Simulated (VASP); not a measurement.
LiC4, 5 atoms in the cell. It takes space group Cmmm (No. 65, orthorhombic). Conventional cell: a = 5.997 Å, b = 6.288 Å, c = 2.374 Å, α = 90.00°, β = 90.00°, γ = 90.00°. Li (site symmetry mmm) has 10 C at 2.32 to 3.10 Å and 2 Li at 2.37 Å within 3.1 Å. C (site symmetry m2m) has 5 C at 1.56 to 1.74 Å within 2.1 Å. Within 2.4 Å of C (site symmetry 2mm) lie 7 C at 1.74 to 2.37 Å and 2 Li at 2.32 Å.  This cell differs from its parent crystal: atoms taken out.

* Program: VASP 6.6.1
* Task: single point
* Functional: PBE
* Potentials or basis: VASP PAW PBE potentials, release 64 (Li_sv, C)
* Cutoff: 750 eV
* k mesh: 4 × 4 × 8
* Occupations: gaussian, width 0.1 eV
* Spin: collinear spin
* Starting moments: [0.0, 1.0, 1.0, 1.0, 1.0] μB
* Dipole correction: no
* Further INCAR settings: ALGO = Normal; EDIFF = 1e-06; NBANDS = 22

Potentials or basis: VASP PAW PBE potentials, release 64 (Li_sv, C).

Command:

```bash
$ cat potpaw_PBE.64/Li_sv/POTCAR potpaw_PBE.64/C/POTCAR > POTCAR
$ mpirun -np 1 vasp_std > vasp.out
```

Hardware: 1 thread of Intel Xeon 8259CL (shared host).

**Question.** How long does it take, and how much memory?

**Answer.** It took 4 min on 1 thread of Intel Xeon 8259CL (shared host), peak memory 0.26 GiB. Counts: scf iterations 15, k points 35.
